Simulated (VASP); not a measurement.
# HoO3 (Pm-3m) in VASP: relaxation of cell and atoms with PBE

Aim: the relaxation of cell and atoms of HoO3 with PBE.

Everything below comes from runs of VASP 6.6.1. Logs are shortened: lines on timing, memory, paths and dates and some standing lists are left out, and cuts for length are marked.

**1. The cell of the first run**

It takes space group Pm-3m (No. 221, cubic). Conventional cell: a = 4.402 Å, b = 4.402 Å, c = 4.402 Å, α = 90.00°, β = 90.00°, γ = 90.00°. Ho (site symmetry m-3m) has 6 O at 2.20 Å within 2.9 Å. Within 2.9 Å of O (site symmetry 4/mmm) lie 2 Ho at 2.20 Å.

The cell was built from a structure type or drawn by symmetry, and may not be a known phase.

**2. Relaxation of cell and atoms, PBE**

The input, INCAR:

```
ALGO = Normal ; EDIFF = 1E-7
EDIFFG = -0.01 ; ENCUT = 600
GGA = PE ; GGA_COMPAT = F
IBRION = 2 ; ISIF = 3
ISMEAR = 0 ; LASPH = T
LCHARG = F ; LMAXMIX = 6
LREAL = F ; LWAVE = F
NELM = 200 ; NELMIN = 4
NSW = 100 ; PREC = Accurate
SIGMA = 0.1
```

The input, KPOINTS:

```
k-points
0
Gamma
  10 10 10
```

The input, POSCAR:

```
HoO3
1.0
    4.4015042984      0.0000000000      0.0000000000
    0.0000000000      4.4015042984      0.0000000000
    0.0000000000      0.0000000000      4.4015042984
Ho O
1 3
Direct
    0.5000000000      0.5000000000      0.5000000000
    0.5000000000      0.5000000000      0.0000000000
    0.0000000000      0.5000000000      0.5000000000
    0.5000000000      0.0000000000      0.5000000000
```

Potentials or basis: VASP PAW PBE potentials, release 64 (Ho_3, O), 4f in core.

On the command line:

```bash
$ cat potpaw_PBE.64/Ho_3/POTCAR potpaw_PBE.64/O/POTCAR > POTCAR
$ mpirun -np 1 vasp_std > vasp.out
```

OUTCAR:

```text
EDIFF = 1E-7
   EDIFFG = -0.01
   ENCUT = 600
   GGA = PE
   IBRION = 2
   ISIF = 3
   ISMEAR = 0
   LASPH = T
   LREAL = F
   NELM = 200
   NELMIN = 4
   NSW = 100
   PREC = Accurate

 ion  position               nearest neighbor table
   1  0.500  0.500  0.500-   2 2.20   3 2.20   4 2.20   2 2.20   4 2.20   3 2.20
   2  0.500  0.500  0.000-   1 2.20   1 2.20
   3  0.000  0.500  0.500-   1 2.20   1 2.20
   4  0.500  0.000  0.500-   1 2.20   1 2.20

  LATTYP: Found a simple cubic cell.
 ALAT       =     4.4015042984

  Lattice vectors:

 A1 = (   4.4015042984,   0.0000000000,   0.0000000000)
 A2 = (   0.0000000000,   4.4015042984,   0.0000000000)
 A3 = (   0.0000000000,   0.0000000000,   4.4015042984)

Analysis of symmetry for initial positions (statically):
=====================================================================
 Subroutine PRICEL returns:
 Original cell was already a primitive cell.

 Routine SETGRP: Setting up the symmetry group for a
 simple cubic supercell.

 Subroutine GETGRP returns: Found 48 space group operations
 (whereof 48 operations were pure point group operations)
 out of a pool of 48 trial point group operations.

The static configuration has the point symmetry O_h .

Analysis of symmetry for dynamics (positions and initial velocities):
=====================================================================
 Subroutine PRICEL returns:
 Original cell was already a primitive cell.

 Routine SETGRP: Setting up the symmetry group for a
 simple cubic supercell.

 Subroutine GETGRP returns: Found 48 space group operations
 (whereof 48 operations were pure point group operations)
 out of a pool of 48 trial point group operations.

The dynamic configuration has the point symmetry O_h .

 Subroutine INISYM returns: Found 48 space group operations
 (whereof 48 operations are pure point group operations),
 and found     1 'primitive' translations

----------------------------------------------------------------------------------------

                                     Primitive cell

  volume of cell :      85.2714

  direct lattice vectors                    reciprocal lattice vectors
     4.401504298  0.000000000  0.000000000     0.227195052  0.000000000  0.000000000
     0.000000000  4.401504298  0.000000000     0.000000000  0.227195052  0.000000000
     0.000000000  0.000000000  4.401504298     0.000000000  0.000000000  0.227195052

  length of vectors
     4.401504298  4.401504298  4.401504298     0.227195052  0.227195052  0.227195052

  position of ions in fractional coordinates (direct lattice)
     0.500000000  0.500000000  0.500000000
     0.500000000  0.500000000  0.000000000
     0.000000000  0.500000000  0.500000000
     0.500000000  0.000000000  0.500000000

  ion indices of the primitive-cell ions
   primitive index   ion index
                 1           1
                 2           2
                 3           3
                 4           4

----------------------------------------------------------------------------------------

 KPOINTS: k-points

Automatic generation of k-mesh.
 Grid dimensions read from file:
 generate k-points for:   10   10   10

 Generating k-lattice:

  Cartesian coordinates                     Fractional coordinates (reciprocal lattice)
     0.022719505  0.000000000  0.000000000     0.100000000  0.000000000  0.000000000
     0.000000000  0.022719505  0.000000000     0.000000000  0.100000000  0.000000000
     0.000000000  0.000000000  0.022719505     0.000000000  0.000000000  0.100000000

  Length of vectors
     0.022719505  0.022719505  0.022719505

  Shift w.r.t. Gamma in fractional coordinates (k-lattice)
     0.000000000  0.000000000  0.000000000

 Subroutine IBZKPT returns following result:
 ===========================================

 Found     56 irreducible k-points:

 Following reciprocal coordinates:
            Coordinates               Weight
  0.000000  0.000000  0.000000      1.000000
  0.100000  0.000000  0.000000      6.000000
  0.200000  0.000000  0.000000      6.000000
  0.300000  0.000000  0.000000      6.000000
  0.400000  0.000000  0.000000      6.000000
  0.500000  0.000000  0.000000      3.000000
[... 16 lines left out ...]
  0.200000  0.100000  0.100000     24.000000
  0.300000  0.100000  0.100000     24.000000
 [... further k-points ...]
   k-points           NKPTS =     56   k-points in BZ     NKDIM =     56   number of bands    NBANDS=     17
   number of dos      NEDOS =    301   number of ions     NIONS =      4
   total plane-waves  NPLWV =  46656
   dimension x,y,z NGX =    36 NGY =   36 NGZ =   36
   dimension x,y,z NGXF=    72 NGYF=   72 NGZF=   72
   ions per type =               1   3
   NGX,Y,Z   is equivalent  to a cutoff of  13.60, 13.60, 13.60 a.u.
   NGXF,Y,Z  is equivalent  to a cutoff of  27.19, 27.19, 27.19 a.u.
 SYSTEM =  unknown system
   PREC   = accura    normal or accurate (medium, high low for compatibility)
   ISTART =      0    job   : 0-new  1-cont  2-samecut
   ICHARG =      2    charge: 1-file 2-atom 10-const
   ISPIN  =      1    spin polarized calculation?
   LNONCOLLINEAR =      F non collinear calculations
   LSORBIT =      F    spin-orbit coupling
   LASPH  =      T    aspherical Exc in radial PAW
   ENCUT  =  600.0 eV  44.10 Ry    6.64 a.u.   8.79  8.79  8.79*2*pi/ulx,y,z
   NELM   =    200;   NELMIN=  4; NELMDL= -5     # of ELM steps
   EDIFF  = 0.1E-06   stopping-criterion for ELM
   LREAL  =      F    real-space projection
   EDIFFG = -.1E-01   stopping-criterion for IOM
   NSW    =    100    number of steps for IOM
   IBRION =      2    ionic relax: 0-MD 1-quasi-New 2-CG
   NFREE  =      1    steps in history (QN), initial steepest desc. (CG)
   ISIF   =      3    stress and relaxation
   ISYM   =      2    0-nonsym 1-usesym 2-fastsym
   POTIM  = 0.5000    time-step for ionic-motion
   TEBEG  =    0.0;   TEEND  =   0.0 temperature during run
   PSTRESS=    0.0 pullay stress
   NELECT =      27.0000    total number of electrons
   NUPDOWN=      -1.0000    fix difference up-down
   EMIN   =  10.00;   EMAX   =-10.00  energy-range for DOS
   EFERMI =   0.00;   METHOD = LEGACY
   ISMEAR =     0;   SIGMA  =   0.10  broadening in eV -4-tet -1-fermi 0-gaus
   EFERMI_NEDOS =   21; number of points for ismear=-14 and -15
   IALGO  =     38    algorithm
   IMIX   =      4    mixing-type and parameters
     AMIX     =   0.40;   BMIX     =  1.00
     AMIX_MAG =   1.60;   BMIX_MAG =  1.00
  volume/ion in A,a.u.               =      21.32       143.86
  Fermi-wavevector in a.u.,A,eV,Ry     =   1.115822  2.108598 16.940055  1.245059
  Thomas-Fermi vector in A             =   2.252430
   LORBIT       =      0    0 simple, 1 ext, 2 COOP (PROOUT), +10 PAW based schemes
   GGA     = PE    functional components
   LHFCALC =     F    Hartree Fock is set to
   AEXX    =    0.0000 exact exchange contribution
   IVDW    =     0    specifies the selected vdW correction
   LEPSILON=     F    determine dielectric tensor
   LRPA    =     F    only Hartree local field effects (RPA)
 conjugate gradient relaxation of ions
 non-spin polarized calculation
 Gauss-broadening in eV      SIGMA  =   0.10
  energy-cutoff  :      600.00
  volume of cell :       85.27
 maximum number of plane-waves:      2897
 NGX is ok and might be reduce to    36
   NGX = 17   NGY = 17   NGZ = 17

--------------------------------------- Ionic step        1  -------------------------------------------

 number of electron      26.9999977 magnetization

 Free energy of the ion-electron system (eV)
  ---------------------------------------------------
  ext. energy  EPLUGINS =         0.00000000
  ---------------------------------------------------
  free energy    TOTEN  =       -23.45070093 eV

  energy without entropy =      -23.38820372  energy(sigma->0) =      -23.41945232

------------------------ aborting loop because EDIFF is reached ----------------------------------------

  FORCE on cell =-STRESS in cart. coord.  units (eV):
  Direction    XX          YY          ZZ          XY          YZ          ZX
  --------------------------------------------------------------------------------------
  -------------------------------------------------------------------------------------
  Total        0.5293644      0.5293644      0.5293644      0.0000000      0.0000000      0.0000000
  in kB        9.9463088      9.9463088      9.9463088      0.0000000      0.0000000      0.0000000
  external PRESSURE =       9.9463088 kB  Pullay stress =       0.0000000 kB

 VOLUME and BASIS-vectors are now :
 -----------------------------------------------------------------------------
  energy-cutoff  :      600.00
  volume of cell :       85.27
      direct lattice vectors                 reciprocal lattice vectors
     4.401504298  0.000000000  0.000000000     0.227195052  0.000000000  0.000000000
     0.000000000  4.401504298  0.000000000     0.000000000  0.227195052  0.000000000
     0.000000000  0.000000000  4.401504298     0.000000000  0.000000000  0.227195052
[... 39 lines left out ...]
 POSITION                                       TOTAL-FORCE (eV/Angst)
 -----------------------------------------------------------------------------------
      2.21480      2.21480      2.21480        -0.000000     -0.000000      0.000000
      2.21480      2.21480      0.00000        -0.000000     -0.000000      0.000000
     -0.00000      2.21480      2.21480         0.000000      0.000000      0.000000
      2.21480      0.00000      2.21480        -0.000000      0.000000      0.000000
 -----------------------------------------------------------------------------------
    total drift:                                0.000000      0.000000      0.000000

  FREE ENERGIE OF THE ION-ELECTRON SYSTEM (eV)
  ---------------------------------------------------
  free  energy   TOTEN  =       -23.4553470626 eV

  energy  without entropy=      -23.3910968122  energy(sigma->0) =      -23.42322194

--------------------------------------- Ionic step        3  -------------------------------------------

 number of electron      26.9999980 magnetization

 Free energy of the ion-electron system (eV)
  ---------------------------------------------------
  ext. energy  EPLUGINS =         0.00000000
  ---------------------------------------------------
  free energy    TOTEN  =       -23.45538177 eV

  energy without entropy =      -23.39126756  energy(sigma->0) =      -23.42332466

 E-fermi :  -3.3335     XC(G=0):  -7.5989

 val. band max:       -3.3357674760   @ k =   0.4000   0.3000   0.0000
 cond. band min:      -3.3286744233   @ k =   0.3000   0.3000   0.2000
 fundamental gap:      0.0070930526
 Fermi energy:        -3.3334632903

 k-point     1 :       0.0000    0.0000    0.0000
  band No.  band energies     occupation
      1     -23.3424      2.00000
      2     -23.3424      2.00000
      3     -23.3424      2.00000
      4     -19.0392      2.00000
      5     -18.7694      2.00000
      6     -18.7694      2.00000
[... 9 lines left out ...]
     16       3.3644      0.00000
     17       3.9281      0.00000
[... 441 lines left out ...]
 k-point    24 :       0.3000    0.1000    0.1000
  band No.  band energies     occupation
      1     -23.6723      2.00000
      2     -23.3919      2.00000
      3     -23.3904      2.00000
      4     -18.8318      2.00000
      5     -18.6624      2.00000
      6     -18.0978      2.00000
[... 9 lines left out ...]
     16       4.2111      0.00000
     17       4.5408      0.00000

 [... further k-points ...]

------------------------ aborting loop because EDIFF is reached ----------------------------------------

  FORCE on cell =-STRESS in cart. coord.  units (eV):
  Direction    XX          YY          ZZ          XY          YZ          ZX
  --------------------------------------------------------------------------------------
  -------------------------------------------------------------------------------------
  Total       -0.0020394     -0.0020394     -0.0020394     -0.0000000     -0.0000000     -0.0000000
  in kB       -0.0376546     -0.0376546     -0.0376546     -0.0000000     -0.0000000     -0.0000000
  external PRESSURE =      -0.0376546 kB  Pullay stress =       0.0000000 kB

 VOLUME and BASIS-vectors are now :
 -----------------------------------------------------------------------------
  energy-cutoff  :      600.00
  volume of cell :       86.78
      direct lattice vectors                 reciprocal lattice vectors
     4.427248776  0.000000000  0.000000000     0.225873912 -0.000000000  0.000000000
     0.000000000  4.427248776  0.000000000     0.000000000  0.225873912 -0.000000000
    -0.000000000  0.000000000  4.427248776    -0.000000000 -0.000000000  0.225873912

 POSITION                                       TOTAL-FORCE (eV/Angst)
 -----------------------------------------------------------------------------------
      2.21362      2.21362      2.21362        -0.000000     -0.000000      0.000000
      2.21362      2.21362      0.00000        -0.000000     -0.000000      0.000000
     -0.00000      2.21362      2.21362         0.000000      0.000000      0.000000
      2.21362      0.00000      2.21362        -0.000000      0.000000      0.000000
 -----------------------------------------------------------------------------------
    total drift:                                0.000000      0.000000      0.000000

  FREE ENERGIE OF THE ION-ELECTRON SYSTEM (eV)
  ---------------------------------------------------
  free  energy   TOTEN  =       -23.4553817672 eV

  energy  without entropy=      -23.3912675607  energy(sigma->0) =      -23.42332466

 reached required accuracy - stopping structural energy minimisation
```

Wall time 76 s (1 thread of Intel Xeon 6975P-C (Granite Rapids), shared host); peak memory 0.26 GiB.

Results:

```yaml
Free_energy: -23.4554 eV
Relaxed_volume: 21.69 Å³/atom
Relaxed_cell: a = 4.427 Å, b = 4.427 Å, c = 4.427 Å, α = 90.00°, β = 90.00°, γ = 90.00°
Space_group_after_relaxing_to_0.1_Å: Pm-3m (No. 221)
Energy_gained_by_relaxing: 1.2 meV/atom
Ionic_steps: 3
Pressure_after_relaxing: 0.0 GPa
Band_gap_on_the_k_mesh: zero (an odd number of electrons rules out a gap without spin polarisation)
```

Step by step:
| step | energy change (eV) | largest force (eV/Å) | pressure (GPa) | volume (Å³) |
| --- | --- | --- | --- | --- |
| 1 | 0.0000 | 0.0000 | 0.99 | 85.27 |
| 2 | -0.0046 | 0.0000 | -0.09 | 86.92 |
| 3 | -0.0047 | 0.0000 | 0.00 | 86.78 |

Final structure:
```
CELL_PARAMETERS angstrom
4.42725 0.00000 0.00000
0.00000 4.42725 0.00000
0.00000 0.00000 4.42725
ATOMIC_POSITIONS crystal
Ho 0.50000 0.50000 0.50000
O 0.50000 0.50000 0.00000
O 0.00000 0.50000 0.50000
O 0.50000 0.00000 0.50000
```

Caveat: spin-orbit coupling is left out, which moves the levels of the heavy elements; the 4f electrons are frozen in the core, so they carry no moment and show no levels; an odd number of electrons without spin polarisation forces a metal; a magnetic or distorted state may lie lower; the run has no spin polarisation.
